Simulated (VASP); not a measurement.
# MgS (Fm-3m) in VASP: a series of runs

Runs on MgS. Level: PBEsol. Tasks: elastic constants.

Program: VASP 6.6.1. These are calculated values, not measurements. Logs are shortened: lines on timing, memory, paths and dates and some standing lists are left out, and cuts for length are marked.

**1. The cell of the first run**

Symmetry: Fm-3m, No. 225, cubic system. The conventional cell has a = 4.883 Å, b = 4.883 Å, c = 4.883 Å, α = 90.00°, β = 90.00°, γ = 90.00°. Mg (site symmetry m-3m) has 6 S at 2.44 Å within 3.2 Å. Within 3.2 Å of S (site symmetry m-3m) lie 6 Mg at 2.44 Å.

**2. Elastic constants, PBEsol**

The input, INCAR:

```
  PREC = Accurate
  ENCUT = 600
  EDIFF = 1E-8
  ISMEAR = 0
  SIGMA = 0.01
  LREAL = False
  LASPH = True
  NELM = 60
  ALGO = Normal
  ISIF = 3
  LWAVE = False
  LCHARG = False
  GGA = PS
  IBRION = 6
  NFREE = 2
  POTIM = 0.015
  NSW = 1
```

The input, KPOINTS:

```
regular mesh
0
Gamma
  8 8 8
```

The input, POSCAR:

```
MgS
1.0
    0.0000000000      2.4417346672      2.4417346672
    2.4417346672      0.0000000000      2.4417346672
    2.4417346672      2.4417346672      0.0000000000
Mg S
1 1
Direct
    0.0000000000      0.0000000000      0.0000000000
    0.5000000000      0.5000000000      0.5000000000
```

Potentials or basis: VASP PAW PBE potentials, release 64 (Mg, S).

Started as:

```sh
cat potpaw_PBE.64/Mg/POTCAR potpaw_PBE.64/S/POTCAR > POTCAR
mpirun -np 1 vasp_std > vasp.out
```

OUTCAR:

```text
PREC = Accurate
   ENCUT = 600
   EDIFF = 1E-8
   ISMEAR = 0
   LREAL = False
   LASPH = True
   NELM = 60
   ISIF = 3
   GGA = PS
   IBRION = 6
   NFREE = 2
   POTIM = 0.015
   NSW = 1

 ion  position               nearest neighbor table
   1  0.000  0.000  0.000-   2 2.44   2 2.44   2 2.44   2 2.44   2 2.44   2 2.44
   2  0.500  0.500  0.500-   1 2.44   1 2.44   1 2.44   1 2.44   1 2.44   1 2.44

  LATTYP: Found a face centered cubic cell.
 ALAT       =     4.8834693344

  Lattice vectors:

 A1 = (   0.0000000000,   2.4417346672,   2.4417346672)
 A2 = (   2.4417346672,   0.0000000000,   2.4417346672)
 A3 = (   2.4417346672,   2.4417346672,   0.0000000000)

Analysis of symmetry for initial positions (statically):
=====================================================================
 Subroutine PRICEL returns:
 Original cell was already a primitive cell.

 Routine SETGRP: Setting up the symmetry group for a
 face centered cubic supercell.

 Subroutine GETGRP returns: Found 48 space group operations
 (whereof 48 operations were pure point group operations)
 out of a pool of 48 trial point group operations.

The static configuration has the point symmetry O_h .

Analysis of symmetry for dynamics (positions and initial velocities):
=====================================================================
 Subroutine PRICEL returns:
 Original cell was already a primitive cell.

 Routine SETGRP: Setting up the symmetry group for a
 face centered cubic supercell.

 Subroutine GETGRP returns: Found 48 space group operations
 (whereof 48 operations were pure point group operations)
 out of a pool of 48 trial point group operations.

The dynamic configuration has the point symmetry O_h .

 Subroutine INISYM returns: Found 48 space group operations
 (whereof 48 operations are pure point group operations),
 and found     1 'primitive' translations

----------------------------------------------------------------------------------------

                                     Primitive cell

  volume of cell :      29.1156

  direct lattice vectors                    reciprocal lattice vectors
     0.000000000  2.441734667  2.441734667    -0.204772454  0.204772454  0.204772454
     2.441734667  0.000000000  2.441734667     0.204772454 -0.204772454  0.204772454
     2.441734667  2.441734667  0.000000000     0.204772454  0.204772454 -0.204772454

  length of vectors
     3.453134282  3.453134282  3.453134282     0.354676294  0.354676294  0.354676294

  position of ions in fractional coordinates (direct lattice)
     0.000000000  0.000000000  0.000000000
     0.500000000  0.500000000  0.500000000

  ion indices of the primitive-cell ions
   primitive index   ion index
                 1           1
                 2           2

----------------------------------------------------------------------------------------

 KPOINTS: regular mesh

Automatic generation of k-mesh.
 Grid dimensions read from file:
 generate k-points for:    8    8    8

 Generating k-lattice:

  Cartesian coordinates                     Fractional coordinates (reciprocal lattice)
    -0.025596557  0.025596557  0.025596557     0.125000000  0.000000000  0.000000000
     0.025596557 -0.025596557  0.025596557     0.000000000  0.125000000  0.000000000
     0.025596557  0.025596557 -0.025596557     0.000000000  0.000000000  0.125000000

  Length of vectors
     0.044334537  0.044334537  0.044334537

  Shift w.r.t. Gamma in fractional coordinates (k-lattice)
     0.000000000  0.000000000  0.000000000

 Subroutine IBZKPT returns following result:
 ===========================================

 Found     29 irreducible k-points:

 Following reciprocal coordinates:
            Coordinates               Weight
  0.000000  0.000000  0.000000      1.000000
  0.125000  0.000000  0.000000      8.000000
  0.250000  0.000000  0.000000      8.000000
  0.375000  0.000000  0.000000      8.000000
  0.500000  0.000000  0.000000      4.000000
  0.125000  0.125000  0.000000      6.000000
[... 16 lines left out ...]
  0.500000  0.250000  0.125000     48.000000
 -0.375000  0.250000  0.125000     24.000000
 [... further k-points ...]
[... 36 lines left out ...]
   IMIX   =      4    mixing-type and parameters
     AMIX     =   0.40;   BMIX     =  1.00
     AMIX_MAG =   1.60;   BMIX_MAG =  1.00
  volume/ion in A,a.u.               =      14.56        98.24
  Fermi-wavevector in a.u.,A,eV,Ry     =   1.064297  2.011231 15.411715  1.132729
  Thomas-Fermi vector in A             =   2.199811
   LORBIT       =      0    0 simple, 1 ext, 2 COOP (PROOUT), +10 PAW based schemes
   GGA     = PS    functional components
   LHFCALC =     F    Hartree Fock is set to
   AEXX    =    0.0000 exact exchange contribution
   IVDW    =     0    specifies the selected vdW correction
   LEPSILON=     F    determine dielectric tensor
   LRPA    =     F    only Hartree local field effects (RPA)
 finite differences with symmetry
 non-spin polarized calculation
 Gauss-broadening in eV      SIGMA  =   0.01
  energy-cutoff  :      600.00
  volume of cell :       29.12
 maximum number of plane-waves:       982
   NGX = 13   NGY = 13   NGZ = 13

--------------------------------------- Ionic step        1  -------------------------------------------

 number of electron       7.9999999 magnetization

 Free energy of the ion-electron system (eV)
  ---------------------------------------------------
  ext. energy  EPLUGINS =         0.00000000
  ---------------------------------------------------
  free energy    TOTEN  =        -8.77571016 eV

  energy without entropy =       -8.77571016  energy(sigma->0) =       -8.77571016

------------------------ aborting loop because EDIFF is reached ----------------------------------------

  FORCE on cell =-STRESS in cart. coord.  units (eV):
  Direction    XX          YY          ZZ          XY          YZ          ZX
  --------------------------------------------------------------------------------------
  -------------------------------------------------------------------------------------
  Total        3.6182119      3.6182119      3.6182119      0.0000000     -0.0000000      0.0000000
  in kB      199.1036300    199.1036300    199.1036300      0.0000000     -0.0000000      0.0000000
  external PRESSURE =     199.1036300 kB  Pullay stress =       0.0000000 kB
[... 89 lines left out ...]
  FREE ENERGIE OF THE ION-ELECTRON SYSTEM (eV)
  ---------------------------------------------------
  free  energy   TOTEN  =        -8.7144406261 eV

  energy  without entropy=       -8.7144406261  energy(sigma->0) =       -8.71444063

[... ionic steps 4 to 14 ...]

--------------------------------------- Ionic step       15  -------------------------------------------

 number of electron       7.9999999 magnetization

------------------------ aborting loop because EDIFF is reached ----------------------------------------
[... 67 lines left out ...]
--------------------------------------- Ionic step       17  -------------------------------------------

 number of electron       7.9999999 magnetization

 Free energy of the ion-electron system (eV)
  ---------------------------------------------------
  ext. energy  EPLUGINS =         0.00000000
  ---------------------------------------------------
  free energy    TOTEN  =        -8.77494035 eV

  energy without entropy =       -8.77494035  energy(sigma->0) =       -8.77494035

 E-fermi :   5.6580     XC(G=0): -10.6493

 val. band max:        5.5692292468   @ k =   0.0000   0.0000   0.0000
 cond. band min:       8.6452437456   @ k =   0.5000   0.5000   0.0000
 fundamental gap:      3.0760144989
 Fermi energy:         5.6579883386

 k-point     1 :       0.0000    0.0000    0.0000
  band No.  band energies     occupation
      1      -8.3628      2.00000
      2       5.5688      2.00000
      3       5.5692      2.00000
      4       5.5692      2.00000
      5      10.8435      0.00000
      6      13.2158      0.00000
      7      13.2158      0.00000
      8      13.2161      0.00000
[... 243 lines left out ...]
 k-point    24 :      -0.3750    0.2500    0.1250
  band No.  band energies     occupation
      1      -6.1955      2.00000
      2       0.1568      2.00000
      3       2.7476      2.00000
      4       4.0014      2.00000
      5      11.4400      0.00000
      6      11.9099      0.00000
      7      14.5017      0.00000
      8      15.7878      0.00000

 [... further k-points ...]

------------------------ aborting loop because EDIFF is reached ----------------------------------------

  FORCE on cell =-STRESS in cart. coord.  units (eV):
  Direction    XX          YY          ZZ          XY          YZ          ZX
  --------------------------------------------------------------------------------------
  -------------------------------------------------------------------------------------
  Total        3.6276507      3.6171980      3.6171980      0.0000000      0.0000000      0.0000000
  in kB      199.6230267    199.0478381    199.0478381      0.0000000      0.0000000      0.0000000
  external PRESSURE =     199.2395677 kB  Pullay stress =       0.0000000 kB
[... 17 lines left out ...]
  FREE ENERGIE OF THE ION-ELECTRON SYSTEM (eV)
  ---------------------------------------------------
  free  energy   TOTEN  =        -8.7749403538 eV

  energy  without entropy=       -8.7749403538  energy(sigma->0) =       -8.77494035

 INTERNAL STRAIN TENSORS FROM STRAINED CELLS
 ============================================

 INTERNAL STRAIN TENSOR FOR ION    1 for displacements in x,y,z  (eV/Angst):
          X           Y           Z          XY          YZ          ZX
  --------------------------------------------------------------------------------
  x    -0.00000     0.00000     0.00000     0.00000    -0.00000    -0.00000
  y    -0.00000    -0.00000     0.00000    -0.00000    -0.00000    -0.00000
  z    -0.00000    -0.00000     0.00000     0.00000    -0.00000     0.00000

 INTERNAL STRAIN TENSORS FROM DISPLACED ATOMS
 ============================================

 INTERNAL STRAIN TENSOR FOR ION    1 for displacements in x,y,z  (eV/Angst):
          X           Y           Z          XY          YZ          ZX
  --------------------------------------------------------------------------------
  x     0.00000     0.00000     0.00000     0.00000     0.00000     0.00000
  y     0.00000     0.00000     0.00000     0.00000     0.00000     0.00000
  z     0.00000     0.00000     0.00000     0.00000     0.00000     0.00000

 INTERNAL STRAIN TENSOR FOR ION    2 for displacements in x,y,z  (eV/Angst):
          X           Y           Z          XY          YZ          ZX
  --------------------------------------------------------------------------------
  x     0.00000     0.00000     0.00000     0.00000     0.00000     0.00000
  y     0.00000     0.00000     0.00000     0.00000     0.00000     0.00000
  z     0.00000     0.00000     0.00000     0.00000     0.00000     0.00000

 Eigenvectors and eigenvalues of the dynamical matrix
 ----------------------------------------------------

   1 f  =   11.004318 THz    69.142170 2PiTHz  367.064544 cm-1    45.510183 meV
             X         Y         Z           dx          dy          dz
      0.000000  0.000000  0.000000     0.000000    0.754291   -0.000000
      2.441735  2.441735  2.441735    -0.000000   -0.656541    0.000000
[... 21 lines left out ...]
   6 f/i=    0.001285 THz     0.008074 2PiTHz    0.042864 cm-1     0.005314 meV
             X         Y         Z           dx          dy          dz
      0.000000  0.000000  0.000000     0.310143   -0.453034    0.360025
      2.441735  2.441735  2.441735     0.356319   -0.520484    0.413627

--------------------------------------------------------------------------------------------------------

 ELASTIC MODULI CONTR FROM IONIC RELAXATION (kBar)
 Direction    XX          YY          ZZ          XY          YZ          ZX
 --------------------------------------------------------------------------------
 XX           0.0000      0.0000      0.0000      0.0000      0.0000      0.0000
 YY           0.0000      0.0000      0.0000      0.0000      0.0000      0.0000
 ZZ           0.0000      0.0000      0.0000      0.0000      0.0000      0.0000
 XY           0.0000      0.0000      0.0000      0.0000      0.0000      0.0000
 YZ           0.0000      0.0000      0.0000      0.0000      0.0000      0.0000
 ZX           0.0000      0.0000      0.0000      0.0000      0.0000      0.0000
 --------------------------------------------------------------------------------

 TOTAL ELASTIC MODULI (kBar)
 Direction    XX          YY          ZZ          XY          YZ          ZX
 --------------------------------------------------------------------------------
 XX        3068.1776    482.0767    482.0767     -0.0000     -0.0000      0.0000
 YY         482.0767   3068.1776    482.0767      0.0000      0.0000      0.0000
 ZZ         482.0767    482.0767   3068.1776      0.0000     -0.0000     -0.0000
 XY          -0.0000      0.0000      0.0000    640.8712      0.0000     -0.0000
 YZ          -0.0000      0.0000     -0.0000      0.0000    640.8712     -0.0000
 ZX           0.0000      0.0000     -0.0000     -0.0000     -0.0000    640.8712
 --------------------------------------------------------------------------------
```

It took 2.4 min on 1 thread of Intel Xeon 8481C, shared host; peak memory 0.23 GiB.

Results:

| Quantity | Value |
| --- | --- |
| Elastic constants C11, C12, C44 | 327, 68, 64 GPa |
| Voigt bulk modulus | 154 GPa |
| Highest phonon frequency at Γ, LO-TO splitting left out | 367 cm⁻¹ |

Phonon frequencies in cm⁻¹ (negative: imaginary):
| q point | frequencies |
| --- | --- |
| (0.000, 0.000, 0.000) | 0 0 0 367 367 367 |

Elastic tensor in Voigt notation (GPa, in the Cartesian axes of the cell as first typed):
```
327  68  68   0   0   0
 68 327  68   0   0   0
 68  68 327   0   0   0
  0   0   0  64   0   0
  0   0   0   0  64   0
  0   0   0   0   0  64
```

Clamped-ion elastic tensor (GPa):
```
327  68  68   0   0   0
 68 327  68   0   0   0
 68  68 327   0   0   0
  0   0   0  64   0   0
  0   0   0   0  64   0
  0   0   0   0   0  64
```

Note on the elastic constants: the cell is under a pressure of 19.9 GPa, the mean of the first three numbers on OUTCAR's first "in kB" line. By the convention of its IBRION = 6 tables, VASP leaves the pressure out of the nine constants of the upper-left block (C11, C12, …, C33). The slopes of stress against strain, which give the moduli and decide stability, include it. So 19.9 GPa was added to those nine, and the others, such as C44, are unchanged. That makes C11 327 GPa in place of 307, and the Voigt bulk modulus 154 GPa in place of 134. The table in the OUTCAR excerpt is as VASP printed it.

Caveat: the cell is under stress, which shifts elastic constants; the PAW data sets were made with another functional, which shifts forces and pressure a little.

**3. Elastic constants, PBEsol**

This run uses another cell than the first one, of 17.39 Å³/atom.

The input, INCAR:

```
SYSTEM = MgS
PREC = Accurate
ENCUT = 600
EDIFF = 1E-8
ISMEAR = 0
SIGMA = 0.01
LREAL = .FALSE.
LASPH = .TRUE.
NELM = 60
ALGO = Normal
ISIF = 3
LWAVE = .FALSE.
LCHARG = .TRUE.
GGA = PS
NBANDS = 11
IBRION = 6
NFREE = 2
POTIM = 0.015
NSW = 1
```

The input, KPOINTS:

```
regular mesh
0
G
  8 8 8
  0 0 0
```

The input, POSCAR:

```
MgS
1.0
    0.0000000000      2.5909606443      2.5909606443
    2.5909606443      0.0000000000      2.5909606443
    2.5909606443      2.5909606443      0.0000000000
Mg S
1 1
Direct
    0.0000000000      0.0000000000      0.0000000000
    0.5000000000      0.5000000000      0.5000000000
```

Potentials or basis: VASP PAW PBE potentials, release 64 (Mg, S).

Started as:

```sh
cat potpaw_PBE.64/Mg/POTCAR potpaw_PBE.64/S/POTCAR > POTCAR
mpirun -np 1 vasp_std > vasp.out
```

It took 4.3 min on 1 thread of Intel Xeon 8481C, shared host; peak memory 0.28 GiB.

Results (log left out):

- Elastic constants C11, C12, C44: 153, 41, 54 GPa
- Voigt bulk modulus: 79 GPa
- Highest phonon frequency at Γ, LO-TO splitting left out: 243 cm⁻¹

Phonon frequencies in cm⁻¹ (negative: imaginary):
```csv
q point,frequencies
"(0.000, 0.000, 0.000)",0 0 0 243 243 243
```

Elastic tensor in Voigt notation (GPa, in the Cartesian axes of the cell as first typed):
```
153  41  41   0   0   0
 41 153  41   0   0   0
 41  41 153   0   0   0
  0   0   0  54   0   0
  0   0   0   0  54   0
  0   0   0   0   0  54
```

Clamped-ion elastic tensor (GPa):
```
153  41  41   0   0   0
 41 153  41   0   0   0
 41  41 153   0   0   0
  0   0   0  54   0   0
  0   0   0   0  54   0
  0   0   0   0   0  54
```

Caveat: the PAW data sets were made with another functional, which shifts forces and pressure a little.
